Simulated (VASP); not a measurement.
# BN (F-43m) in VASP: notebook

The runs below take BN through single point, with r2SCAN.

Program: VASP 6.6.1. These are calculated values, not measurements. Logs are shortened: lines on timing, memory, paths and dates and some standing lists are left out, and cuts for length are marked.

**1. The cell of the first run**

It takes space group F-43m (No. 216, cubic). The conventional cell has a = 3.566 Å, b = 3.566 Å, c = 3.566 Å, α = 90.00°, β = 90.00°, γ = 90.00°. B (site symmetry -43m) has 4 N at 1.54 Å within 2.1 Å. N (site symmetry -43m) has 4 B at 1.54 Å within 2.1 Å.

**2. Single point, r2SCAN**

File POSCAR:

```
BN
1.0
    0.0000000000      1.7831670000      1.7831670000
    1.7831670000      0.0000000000      1.7831670000
    1.7831670000      1.7831670000      0.0000000000
B N
1 1
Direct
    0.0000000000      0.0000000000      0.0000000000
    0.2500000000      0.2500000000      0.2500000000
```

File INCAR.step1:

```
PREC     = Accurate       # precision mode
ENCUT    = 1460           # plane-wave cutoff, eV
ISMEAR   = 0              # smearing method
SIGMA    = 0.01           # smearing width, eV
LREAL    = F              # projectors in reciprocal space
LASPH    = T              # aspherical terms in the spheres
NELM     = 120            # most SCF steps
NBANDS   = 11             # bands
GGA      = PE             # functional
ALGO     = Normal         # electronic algorithm
EDIFF    = 1E-5           # SCF threshold, eV
LWAVE    = T              # write WAVECAR
LCHARG   = F              # write CHGCAR
GGA_COMPAT= F
```

File INCAR.step2:

```
PREC     = Accurate       # precision mode
ENCUT    = 1460           # plane-wave cutoff, eV
EDIFF    = 1E-6           # SCF threshold, eV
ISMEAR   = 0              # smearing method
SIGMA    = 0.01           # smearing width, eV
LREAL    = F              # projectors in reciprocal space
LASPH    = T              # aspherical terms in the spheres
NELM     = 120            # most SCF steps
ALGO     = Normal         # electronic algorithm
ISIF     = 2              # what is computed and relaxed
LWAVE    = F              # write WAVECAR
LCHARG   = T              # write CHGCAR
METAGGA  = R2SCAN         # meta-GGA
LMIXTAU  = T            
LELF     = T              # ELF
LVHAR    = T            
NBANDS   = 11             # bands
ISTART   = 1            
GGA_COMPAT= F
```

File KPOINTS:

```
Automatic mesh
0
Gamma
  12 12 12
```

Potentials or basis: VASP PAW PBE potentials, release 64 (B_h, N_h).

Launch:

```
cat potpaw_PBE.64/B_h/POTCAR potpaw_PBE.64/N_h/POTCAR > POTCAR
cp INCAR.step1 INCAR
mpirun -np 1 vasp_std > vasp.out
cp INCAR.step2 INCAR
mpirun -np 1 vasp_std > vasp.out
```

OUTCAR:

```text
PREC = Accurate
   ENCUT = 1460
   EDIFF = 1E-6
   ISMEAR = 0
   LREAL = F
   LASPH = T
   NELM = 120
   ISIF = 2
   METAGGA = R2SCAN
   ISTART = 1

 ion  position               nearest neighbor table
   1  0.000  0.000  0.000-
   2  0.250  0.250  0.250-

  LATTYP: Found a face centered cubic cell.
 ALAT       =     3.5663340000

  Lattice vectors:

 A1 = (   0.0000000000,   1.7831670000,   1.7831670000)
 A2 = (   1.7831670000,   0.0000000000,   1.7831670000)
 A3 = (   1.7831670000,   1.7831670000,   0.0000000000)

Analysis of symmetry for initial positions (statically):
=====================================================================
 Subroutine PRICEL returns:
 Original cell was already a primitive cell.

 Routine SETGRP: Setting up the symmetry group for a
 face centered cubic supercell.

 Subroutine GETGRP returns: Found 24 space group operations
 (whereof 24 operations were pure point group operations)
 out of a pool of 48 trial point group operations.

The static configuration has the point symmetry T_d .

Analysis of symmetry for dynamics (positions and initial velocities):
=====================================================================
 Subroutine PRICEL returns:
 Original cell was already a primitive cell.

 Routine SETGRP: Setting up the symmetry group for a
 face centered cubic supercell.

 Subroutine GETGRP returns: Found 24 space group operations
 (whereof 24 operations were pure point group operations)
 out of a pool of 48 trial point group operations.

The dynamic configuration has the point symmetry T_d .

 Subroutine INISYM returns: Found 24 space group operations
 (whereof 24 operations are pure point group operations),
 and found     1 'primitive' translations

----------------------------------------------------------------------------------------

                                     Primitive cell

  volume of cell :      11.3398

  direct lattice vectors                    reciprocal lattice vectors
     0.000000000  1.783167000  1.783167000    -0.280399985  0.280399985  0.280399985
     1.783167000  0.000000000  1.783167000     0.280399985 -0.280399985  0.280399985
     1.783167000  1.783167000  0.000000000     0.280399985  0.280399985 -0.280399985

  length of vectors
     2.521778955  2.521778955  2.521778955     0.485667020  0.485667020  0.485667020

  position of ions in fractional coordinates (direct lattice)
     0.000000000  0.000000000  0.000000000
     0.250000000  0.250000000  0.250000000

  ion indices of the primitive-cell ions
   primitive index   ion index
                 1           1
                 2           2

----------------------------------------------------------------------------------------

 KPOINTS: Automatic mesh

Automatic generation of k-mesh.
 Grid dimensions read from file:
 generate k-points for:   12   12   12

 Generating k-lattice:

  Cartesian coordinates                     Fractional coordinates (reciprocal lattice)
    -0.023366665  0.023366665  0.023366665     0.083333333  0.000000000  0.000000000
     0.023366665 -0.023366665  0.023366665     0.000000000  0.083333333  0.000000000
     0.023366665  0.023366665 -0.023366665     0.000000000  0.000000000  0.083333333

  Length of vectors
     0.040472252  0.040472252  0.040472252

  Shift w.r.t. Gamma in fractional coordinates (k-lattice)
     0.000000000  0.000000000  0.000000000

 Subroutine IBZKPT returns following result:
 ===========================================

 Found     72 irreducible k-points:

 Following reciprocal coordinates:
            Coordinates               Weight
  0.000000  0.000000  0.000000      1.000000
  0.083333  0.000000  0.000000      8.000000
  0.166667  0.000000  0.000000      8.000000
  0.250000  0.000000  0.000000      8.000000
  0.333333  0.000000  0.000000      8.000000
  0.416667  0.000000  0.000000      8.000000
[... 16 lines left out ...]
  0.500000  0.166667  0.000000     24.000000
 -0.416667  0.166667  0.000000     24.000000
 [... further k-points ...]
   k-points           NKPTS =     72   k-points in BZ     NKDIM =     72   number of bands    NBANDS=     11
   number of dos      NEDOS =    301   number of ions     NIONS =      2
   total plane-waves  NPLWV =  32768
   dimension x,y,z NGX =    32 NGY =   32 NGZ =   32
   dimension x,y,z NGXF=    64 NGYF=   64 NGZF=   64
   ions per type =               1   1
   NGX,Y,Z   is equivalent  to a cutoff of  21.10, 21.10, 21.10 a.u.
   NGXF,Y,Z  is equivalent  to a cutoff of  42.19, 42.19, 42.19 a.u.
 SYSTEM =  unknown system
   PREC   = accura    normal or accurate (medium, high low for compatibility)
   ISTART =      1    job   : 0-new  1-cont  2-samecut
   ICHARG =      0    charge: 1-file 2-atom 10-const
   ISPIN  =      1    spin polarized calculation?
   LNONCOLLINEAR =      F non collinear calculations
   LSORBIT =      F    spin-orbit coupling
   LASPH  =      T    aspherical Exc in radial PAW
[... 61 lines left out ...]
      3       9.4999      2.00000
      4       9.4999      2.00000
      5      19.2527      0.00000
      6      19.2527      0.00000
      7      19.2527      0.00000
      8      21.2738      0.00000
      9      36.4581      0.00000
     10      38.7082      0.00000
     11      38.7082      0.00000

 k-point     2 :       0.0833    0.0000    0.0000
  band No.  band energies     occupation
      1     -12.0796      2.00000
      2       8.5241      2.00000
      3       9.3059      2.00000
      4       9.3059      2.00000
      5      19.5303      0.00000
      6      19.5532      0.00000
      7      19.5532      0.00000
      8      21.8326      0.00000
      9      36.1593      0.00000
     10      36.5549      0.00000
     11      36.5549      0.00000

 k-point     3 :       0.1667    0.0000    0.0000
  band No.  band energies     occupation
      1     -11.5443      2.00000
      2       6.2713      2.00000
      3       8.8331      2.00000
      4       8.8331      2.00000
      5      19.9400      0.00000
      6      20.2485      0.00000
      7      20.2485      0.00000
      8      23.2068      0.00000
      9      34.9101      0.00000
     10      34.9101      0.00000
     11      35.4593      0.00000

 k-point     4 :       0.2500    0.0000    0.0000
  band No.  band energies     occupation
      1     -10.6799      2.00000
      2       3.6218      2.00000
      3       8.2863      2.00000
      4       8.2863      2.00000
      5      20.2955      0.00000
      6      20.8986      0.00000
      7      20.8986      0.00000
      8      24.6180      0.00000
      9      34.5256      0.00000
     10      34.5256      0.00000
     11      34.8658      0.00000

 k-point     5 :       0.3333    0.0000    0.0000
  band No.  band energies     occupation
      1      -9.5551      2.00000
      2       1.0571      2.00000
      3       7.8192      2.00000
      4       7.8192      2.00000
      5      20.5886      0.00000
      6      21.2065      0.00000
      7      21.2065      0.00000
      8      25.6270      0.00000
      9      34.6871      0.00000
     10      35.4825      0.00000
     11      35.4825      0.00000
[... 211 lines left out ...]
 k-point    21 :       0.3333    0.1667    0.0000
  band No.  band energies     occupation
      1      -9.7334      2.00000
      2       2.9713      2.00000
      3       6.5085      2.00000
      4       6.8316      2.00000
      5      18.4973      0.00000
      6      23.1705      0.00000
      7      23.5248      0.00000
      8      23.6207      0.00000
      9      30.6479      0.00000
     10      38.2774      0.00000
     11      39.4169      0.00000

 k-point    22 :       0.4167    0.1667    0.0000
  band No.  band energies     occupation
      1      -8.5975      2.00000
      2       0.7272      2.00000
      3       6.1331      2.00000
      4       6.3106      2.00000
      5      18.9031      0.00000
      6      23.2553      0.00000
      7      23.6793      0.00000
      8      24.6556      0.00000
      9      31.7129      0.00000
     10      38.0385      0.00000
     11      39.9230      0.00000

 k-point    23 :       0.5000    0.1667    0.0000
  band No.  band energies     occupation
      1      -7.5710      2.00000
      2      -0.9342      2.00000
      3       5.5007      2.00000
      4       6.3901      2.00000
      5      19.2572      0.00000
      6      23.1984      0.00000
      7      23.3838      0.00000
      8      26.1530      0.00000
      9      32.1180      0.00000
     10      38.3062      0.00000
     11      39.1543      0.00000

 k-point    24 :      -0.4167    0.1667    0.0000
  band No.  band energies     occupation
      1      -7.3760      2.00000
      2      -1.2187      2.00000
      3       5.0662      2.00000
      4       6.7317      2.00000
      5      19.7362      0.00000
      6      22.9457      0.00000
      7      23.0543      0.00000
      8      26.8879      0.00000
      9      32.4149      0.00000
     10      36.5968      0.00000
     11      38.6300      0.00000

 [... further k-points ...]

------------------------ aborting loop because EDIFF is reached ----------------------------------------

  FORCE on cell =-STRESS in cart. coord.  units (eV):
  Direction    XX          YY          ZZ          XY          YZ          ZX
  --------------------------------------------------------------------------------------
  -------------------------------------------------------------------------------------
  Total        1.0379300      1.0379300      1.0379300      0.0000000      0.0000000      0.0000000
  in kB      146.6468009    146.6468009    146.6468009      0.0000000      0.0000000      0.0000000
  external PRESSURE =     146.6468009 kB  Pullay stress =       0.0000000 kB

 VOLUME and BASIS-vectors are now :
 -----------------------------------------------------------------------------
  energy-cutoff  :     1460.00
  volume of cell :       11.34
      direct lattice vectors                 reciprocal lattice vectors
     0.000000000  1.783167000  1.783167000    -0.280399985  0.280399985  0.280399985
     1.783167000  0.000000000  1.783167000     0.280399985 -0.280399985  0.280399985
     1.783167000  1.783167000  0.000000000     0.280399985  0.280399985 -0.280399985

 POSITION                                       TOTAL-FORCE (eV/Angst)
 -----------------------------------------------------------------------------------
      0.00000      0.00000      0.00000         0.000000      0.000000      0.000000
      0.89158      0.89158      0.89158        -0.000000     -0.000000     -0.000000
 -----------------------------------------------------------------------------------
    total drift:                               -0.000000     -0.000000     -0.000000

  FREE ENERGIE OF THE ION-ELECTRON SYSTEM (eV)
  ---------------------------------------------------
  free  energy   TOTEN  =       -19.1852721555 eV

  energy  without entropy=      -19.1852721555  energy(sigma->0) =      -19.18527216
```

It took 86 s on 1 thread of AMD EPYC 7R13 (Zen 3), shared host; peak memory 0.17 GiB.

Results:

```
Free energy            : -19.1853 eV
Pressure               : 14.7 GPa
Band gap on the k mesh : 5.04 eV (least direct gap 9.75 eV)
```

Levels at points of the mesh, in eV from the valence-band top:
| k point | band 2 | band 3 | band 4 | band 5 | band 6 | band 7 |
| --- | --- | --- | --- | --- | --- | --- |
| (0.00, 0.00, 0.00) | 0.00 | 0.00 | 0.00 | 9.75 | 9.75 | 9.75 |
| (0.50, 0.00, 0.00) | -11.46 | -2.09 | -2.09 | 11.35 | 11.72 | 11.72 |
| (0.50, 0.50, 0.00) | -9.59 | -5.30 | -5.30 | 5.04 | 10.06 | 19.95 |

Caveat: the cell stands under pressure; the PAW data sets were made with another functional, which shifts forces and pressure a little. A k mesh can miss the band edges.

**3. Single point, r2SCAN**

This run uses another cell than the first one, of 5.76 Å³/atom.

File POSCAR:

```
BN
1.0
    0.0000000000      1.7921820000      1.7921820000
    1.7921820000      0.0000000000      1.7921820000
    1.7921820000      1.7921820000      0.0000000000
B N
1 1
Direct
    0.0000000000      0.0000000000      0.0000000000
    0.2500000000      0.2500000000      0.2500000000
```

File INCAR.step1:

```
SYSTEM = BN
PREC     = Accurate       ! precision mode
ENCUT    = 1460           ! plane-wave cutoff, eV
ISMEAR   = 0              ! smearing method
SIGMA    = 0.01           ! smearing width, eV
LREAL    = .FALSE.        ! projectors in reciprocal space
LASPH    = .TRUE.         ! aspherical terms in the spheres
NELM     = 120            ! most SCF steps
NBANDS   = 11             ! bands
GGA      = PE             ! functional
ALGO     = Normal         ! electronic algorithm
EDIFF    = 1E-5           ! SCF threshold, eV
LWAVE    = .TRUE.         ! write WAVECAR
LCHARG   = .FALSE.        ! write CHGCAR
GGA_COMPAT= .FALSE.
```

File INCAR.step2:

```
SYSTEM = BN
PREC     = Accurate       ! precision mode
ENCUT    = 1460           ! plane-wave cutoff, eV
EDIFF    = 1E-6           ! SCF threshold, eV
ISMEAR   = 0              ! smearing method
SIGMA    = 0.01           ! smearing width, eV
LREAL    = .FALSE.        ! projectors in reciprocal space
LASPH    = .TRUE.         ! aspherical terms in the spheres
NELM     = 120            ! most SCF steps
ALGO     = Normal         ! electronic algorithm
ISIF     = 2              ! what is computed and relaxed
LWAVE    = .FALSE.        ! write WAVECAR
LCHARG   = .FALSE.        ! write CHGCAR
METAGGA  = R2SCAN         ! meta-GGA
LMIXTAU  = .TRUE.       
NBANDS   = 11             ! bands
ISTART   = 1            
GGA_COMPAT= .FALSE.
```

File KPOINTS:

```
Automatic mesh
0
G
  12 12 12
  0 0 0
```

Potentials or basis: VASP PAW PBE potentials, release 64 (B_h, N_h).

Launch:

```
cat potpaw_PBE.64/B_h/POTCAR potpaw_PBE.64/N_h/POTCAR > POTCAR
cp INCAR.step1 INCAR
mpirun -np 1 vasp_std > vasp.out
cp INCAR.step2 INCAR
mpirun -np 1 vasp_std > vasp.out
```

Run time: 65 s. Hardware: 1 thread of Intel Xeon Platinum 8375C at 2.90GHz (Ice Lake), shared host; peak memory 0.2 GiB.

It converged, with:

```yaml
Free_energy: -19.1978 eV
Pressure: 8.1 GPa
Band_gap_on_the_k_mesh: 5.03 eV (least direct gap 9.68 eV)
```

Levels at points of the mesh, in eV from the valence-band top:
| k point | band 1 | band 2 | band 3 | band 4 | band 5 | band 6 | band 7 | band 8 |
| --- | --- | --- | --- | --- | --- | --- | --- | --- |
| (0.00, 0.00, 0.00) | -21.58 | 0.00 | 0.00 | 0.00 | 9.68 | 9.68 | 9.68 | 11.51 |
| (0.50, 0.00, 0.00) | -17.16 | -11.31 | -2.06 | -2.06 | 11.14 | 11.63 | 11.63 | 16.69 |
| (0.50, 0.50, 0.00) | -15.71 | -9.48 | -5.22 | -5.22 | 5.03 | 9.97 | 19.70 | 19.70 |

Caveat: the cell stands under pressure; the PAW data sets were made with another functional, which shifts forces and pressure a little. A k mesh can miss the band edges.

**4. Single point, r2SCAN**

This run uses another cell than the first one, of 5.93 Å³/atom.

File POSCAR:

```
BN
1.0
    0.0000000000      1.8102120000      1.8102120000
    1.8102120000      0.0000000000      1.8102120000
    1.8102120000      1.8102120000      0.0000000000
B N
1 1
Direct
    0.0000000000      0.0000000000      0.0000000000
    0.2500000000      0.2500000000      0.2500000000
```

File INCAR.step1:

```
PREC = Accurate ; ENCUT = 1460
ISMEAR = 0 ; SIGMA = 0.01
LREAL = F ; LASPH = T
NELM = 120 ; NBANDS = 11
GGA = PE ; ALGO = Normal
EDIFF = 1E-5 ; LWAVE = T
LCHARG = F ; GGA_COMPAT = F
```

File INCAR.step2:

```
PREC = Accurate ; ENCUT = 1460
EDIFF = 1E-6 ; ISMEAR = 0
SIGMA = 0.01 ; LREAL = F
LASPH = T ; NELM = 120
ALGO = Normal ; ISIF = 2
LWAVE = F ; LCHARG = F
METAGGA = R2SCAN ; LMIXTAU = T
NBANDS = 11 ; ISTART = 1
GGA_COMPAT = F
```

File KPOINTS:

```
Automatic mesh
0
Gamma
  12 12 12
```

Launch:

```
cat potpaw_PBE.64/B_h/POTCAR potpaw_PBE.64/N_h/POTCAR > POTCAR
cp INCAR.step1 INCAR
mpirun -np 1 vasp_std > vasp.out
cp INCAR.step2 INCAR
mpirun -np 1 vasp_std > vasp.out
```

Run time: 3.1 min. Hardware: 1 thread of AMD EPYC 7R43 (Zen 3), shared host; peak memory 0.17 GiB.

Results (log left out):

```yaml
Free_energy: -19.2027 eV
Pressure: -3.9 GPa
Band_gap_on_the_k_mesh: 4.99 eV (least direct gap 9.53 eV)
```

Levels at points of the mesh, in eV from the valence-band top:
```
           k point  band 2  band 3  band 4  band 5  band 6  band 7
(0.00, 0.00, 0.00)    0.00    0.00    0.00    9.53    9.53    9.53
(0.50, 0.00, 0.00)  -11.03   -2.00   -2.00   10.72   11.46   11.46
(0.50, 0.50, 0.00)   -9.28   -5.07   -5.07    4.99    9.79   19.21
```

Caveat: the cell stands under tension; the PAW data sets were made with another functional, which shifts forces and pressure a little. A k mesh can miss the band edges.

**5. Overview**

```tsv
cell	gap on the mesh (eV)	pressure (GPa)
a = 2.522 Å, angles 60.0°, 2 atoms	5.04	14.7
a = 2.535 Å, angles 60.0°, 2 atoms	5.03	8.1
a = 2.560 Å, angles 60.0°, 2 atoms	4.99	-3.9
```

Alike in all rows: task single point; level r2SCAN; potentials or basis VASP PAW PBE potentials, release 64 (B_h, N_h); no spin polarisation; k mesh 12 × 12 × 12; cutoff (eV) 1460; smearing gaussian 0.01 eV.

Caveats: the PAW data sets were made with another functional, which shifts forces and pressure a little; the cell stands under pressure (at least some runs); the cell stands under tension (at least some runs).

Total energies depend on the potentials used, so only differences within one code and one set of settings carry meaning.
